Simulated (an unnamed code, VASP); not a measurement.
**Two plane-wave programs on NaFeCl3**

```xyz
5
Lattice="4.7571 0.0000 0.0000 0.0000 4.7571 0.0000 0.0000 0.0000 4.7571" Properties=species:S:1:pos:R:3 pbc="T T T"
Na    2.3786    2.3786    2.3786
Fe    0.0000    0.0000    0.0000
Cl    2.3786    0.0000    0.0000
Cl    0.0000    2.3786    0.0000
Cl    0.0000    0.0000    2.3786
```

Alike in both runs: task relaxation of cell and atoms; functional PBE; k mesh 8 × 8 × 8; occupations gaussian, width 0.1 eV; collinear spin.

|  | VASP | unnamed code |
| --- | --- | --- |
| version | VASP 6.6.1 | unnamed code |
| potentials or method | VASP PAW PBE potentials, release 64 (Na_pv, Fe, Cl) | scalar-relativistic, plane waves, PAW |
| plane-wave cutoff (eV) | 600 | 420 |
| valence electrons in the cell | 36 | 46 |

```csv
,VASP,unnamed code,unnamed code less VASP
"gap on the k mesh at the Fermi level, each at its own relaxed structure (eV)",none,none,-
net moment per atom (μB),0.80,0.80,0.000
size of the moment on the site where the two differ most (μB),3.54,3.48,-0.067
relaxed volume (Å³/atom),23.38,23.39,+0.008
relaxed length of the cell vector where the two differ most in proportion (Å),4.890,4.890,+0.0006
```

Site moments also hang on the region over which each program counts them. A gap of «none» marks a metal or a gap that the smearing closes. VASP's potentials hold 36 valence electrons a cell and the unnamed code's 46, so a difference there can come from the potentials and not from the codes.

Time and hardware:

|  | VASP | unnamed code |
| --- | --- | --- |
| wall time | not given | 82 s |
| run on | 1 core | 1 thread |
| processor | virtual AMD Turin | AMD EPYC 7R43 (Zen 3) |
| launch command | `mpirun -np 1 vasp_std > vasp.out` | `dft run input.yaml --threads 1 --pin off --max-ram 2048MiB --backend cpu --events-out ev --progress --plain --runs-dir out` |

Each run was timed once on a shared host, so it is rough. The unnamed code's time covers its whole relaxation, of 5 steps. The unnamed code was a development build. These times show the scale of the cost.
